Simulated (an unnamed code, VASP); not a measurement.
**Ta2N: VASP beside the unnamed code**

The input INCAR:

```
PREC     = Accurate       # precision mode
ENCUT    = 520            # plane-wave cutoff, eV
EDIFF    = 1E-6           # SCF threshold, eV
ISMEAR   = 0              # smearing method
SIGMA    = 0.1            # smearing width, eV
LREAL    = F              # projectors in reciprocal space
LASPH    = T              # aspherical terms in the spheres
NELM     = 100            # most SCF steps
ALGO     = Normal         # electronic algorithm
ISIF     = 2              # what is computed and relaxed
LWAVE    = F              # write WAVECAR
LCHARG   = T              # write CHGCAR
GGA      = PE             # functional
LELF     = T              # ELF
LVHAR    = T            
NBANDS   = 20             # bands
```

KPOINTS

```
regular mesh
0
Gamma
  15 15 10
```

POSCAR

```
Ta2N
1.0
    3.1357410381      0.0000000000      0.0000000000
   -1.5678705190      2.7156313986      0.0000000000
    0.0000000000      0.0000000000      4.6134438714
Ta N
2 1
Direct
    0.6666666700      0.3333333300      0.7075646204
    0.3333333300      0.6666666700      0.2924353796
    0.0000000000      0.0000000000      0.0000000000
```

Input for the unnamed code:

```yaml
crystal:
  lattice:
    - [3.1357410381, 0.0, 0.0]
    - [-1.567870519, 2.7156313986, 0.0]
    - [0.0, 0.0, 4.6134438714]
  atoms:
    - { symbol: Ta, position: [0.66666667, 0.33333333, 0.7075646204] }
    - { symbol: Ta, position: [0.33333333, 0.66666667, 0.2924353796] }
    - { symbol: "N", position: [0.0, 0.0, 0.0] }
basis:
  ecutwfc: 420
kpoints:
  mp_grid: { grid: [15, 15, 10] }
hamiltonian:
  xc: pbe
scf:
  occupations: { method: gaussian, width: 0.1 }
output:
  forces: true
  stress: true
  eigenvalues: true
```

Alike in both runs: task single point; functional PBE; k mesh 15 × 15 × 10; occupations gaussian, width 0.1 eV; no spin polarisation.

|  | VASP | unnamed code |
| --- | --- | --- |
| version | VASP 6.6.1 | unnamed code |
| potentials or method | VASP PAW PBE potentials, release 64 (Ta_pv, N) | scalar-relativistic, plane waves, PAW |
| plane-wave cutoff (eV) | 520 | 420 |
| valence electrons in the cell | 27 | 31 |

The unnamed code gave:

- gap on the k mesh at the Fermi level (eV): none
- pressure (GPa): 16.1
- traceless stress, the component that is largest in VASP (GPa): 20.38
- rms of the force components (eV/Å): 2.702

What did VASP give for the same quantities?

gap on the k mesh at the Fermi level (eV): none; pressure (GPa): 16.5; traceless stress, the component that is largest in VASP (GPa): 20.33; rms of the force components (eV/Å): 2.679.

Atom by atom the forces differ by 0.023 eV/Å (rms over components). A gap of «none» marks a metal or a gap that the smearing closes. VASP's potentials hold 27 valence electrons a cell and the unnamed code's 31, so a difference there can come from the potentials and not from the codes.

Spin-orbit coupling is off throughout.

Cost of the runs:

- unnamed code: 22 s of wall time on 1 thread (processor not recorded), started by `dft run input.yaml --threads 1 --pin off --max-ram 1331MiB --backend cpu --events-out ev --progress --plain --runs-dir out`.

Each run was timed once on a shared host, so it is rough. A time includes anything else that the run computed. The unnamed code was a development build. These times show the scale of the cost.
